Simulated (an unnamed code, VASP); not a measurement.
SiC: VASP beside the unnamed code

```
Si C
1.0
     3.07536    0.00000    0.00000
    -1.53768    2.66334    0.00000
     0.00000    0.00000    5.04811
Si C
2 2
Direct
  0.33333 0.66667 0.49959
  0.66667 0.33333 0.99959
  0.33333 0.66667 0.87541
  0.66667 0.33333 0.37541
```

Alike in both runs: task single point; functional HSE06; k mesh 6 × 6 × 4; no spin polarisation.

```csv
,VASP,unnamed code
version,VASP 6.6.1,unnamed code
potentials or method,"VASP PAW PBE potentials, release 64 (Si, C)","plane waves, PAW"
plane-wave cutoff (eV),520,420
occupations,"gaussian, width 0.01 eV",fixed
valence electrons in the cell,16,16
```

```csv
,VASP,unnamed code,unnamed code less VASP
gap on the k mesh at the Fermi level (eV),3.16,3.16,-0.002
pressure (GPa),-1.6,-1.2,+0.38
"traceless stress, the component that is largest in VASP (GPa)",-0.30,-0.34,-0.039
rms of the force components (eV/Å),0.010,0.011,+0.0004
```

Atom by atom the forces differ by 0.000 eV/Å (rms over components). The unnamed code's warnings: stress exchange threshold loose, stress scf threshold loose.

Time and hardware:

- unnamed code: 34 s of wall time on 2 threads of an AMD EPYC 7R13 (Zen 3), started by `dft run input.yaml --threads 2 --pin off --max-ram 2211MiB --backend cpu --events-out ev --progress --plain --runs-dir out`.

Each time is that of a single run on a host shared with other jobs, which can slow it. A run may also have computed things that aren't shown. The unnamed code was a development build.
